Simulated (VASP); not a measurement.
SnS2:

```
Sn S
1.0
     3.63900    0.00000    0.00000
    -1.81950    3.15147    0.00000
     0.00000    0.00000    5.86800
Sn S
1 2
Direct
  0.00000 0.00000 0.00000
  0.33333 0.66667 0.25000
  0.66667 0.33333 0.75000
```

Base run:

| Item | Value |
| --- | --- |
| Program | VASP 6.6.1 |
| Functional | PBEsol |
| Potentials or basis | VASP PAW PBE potentials, release 64 (Sn_d, S) |
| Cutoff | 500 eV |
| k mesh | 6 × 6 × 4 |
| Occupations | fermi-dirac, width 0.01 eV |
| Spin | no spin polarisation |

Its results: band gap on the k mesh 1.39 eV (least direct gap 1.86 eV); pressure 1.1 GPa; largest force 0.093 eV/Å.

Task: The run is repeated on the same cell with these changes: functional from PBEsol to PBE. What comes out?

Result: Band gap on the k mesh 1.48 eV (least direct gap 1.95 eV); pressure 4.2 GPa; largest force 0.236 eV/Å.

PBE binds less tightly than PBEsol, so the same cell stands under more pressure.

Caveats: spin-orbit coupling is left out, which moves the levels of the heavy elements; this functional lacks dispersion, which binds layers or chains, so the pressure and a relaxed spacing across them are unreliable; the PAW data sets were made with another functional, which shifts forces and pressure a little (at least some runs); the cell stands under pressure (at least some runs).

A k mesh can miss the band edges.

Wall-clock times with 3 atoms in the input: PBEsol single point, 23 s; PBE single point, 24 s. They ran on one MPI rank of AMD EPYC 7R13 (Zen 3). Launch command: `mpirun -np 1 vasp_std > vasp.out`. This isn't a like-for-like benchmark. The hosts were shared with other jobs.
